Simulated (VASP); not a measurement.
MnS:

```
CELL_PARAMETERS angstrom
0.00000 2.58702 2.58702
2.58702 0.00000 2.58702
2.58702 2.58702 0.00000
ATOMIC_POSITIONS crystal
Mn 0.00000 0.00000 0.00000
S 0.50000 0.50000 0.50000
```

Base run:

| Property | Result |
| --- | --- |
| Program | VASP 6.6.1 |
| Functional | RPBE |
| Potentials or basis | VASP PAW PBE potentials, release 64 (Mn_pv, S) |
| Cutoff | 520 eV |
| k mesh | 9 × 9 × 9 |
| Occupations | fermi-dirac, width 0.05 eV |
| Spin | collinear spin, ferromagnetic start |
| Starting moments | [4.0, 0.0] μB |

Its results: pressure 1.7 GPa; net moment 4.72 μB per cell; site moments Mn +4.27; S +0.10 μB.

Task: The run is repeated on the same cell with these changes: functional from RPBE to r2SCAN; further incar settings from ALGO = Fast; EDIFF = 1e-07; NBANDS = 20 to ALGO = Normal; EDIFF = 1e-06; NBANDS = 20. What comes out?

Result: Pressure 2.0 GPa; net moment 4.96 μB per cell; site moments Mn +4.48; S +0.14 μB.

Caveats: the PAW data sets were made with another functional, which shifts forces and pressure a little; a cell with one magnetic atom can't hold antiferromagnetic order, which such compounds often take.

Wall time of the runs with 2 atoms in the input: RPBE single point, 1.7 min; r2SCAN single point, 4.3 min. They ran on one MPI rank of virtual AMD Turin. Launch command: `mpirun -np 1 vasp_std > vasp.out`. Each time covers all that its run computed. The hosts were shared with other jobs.
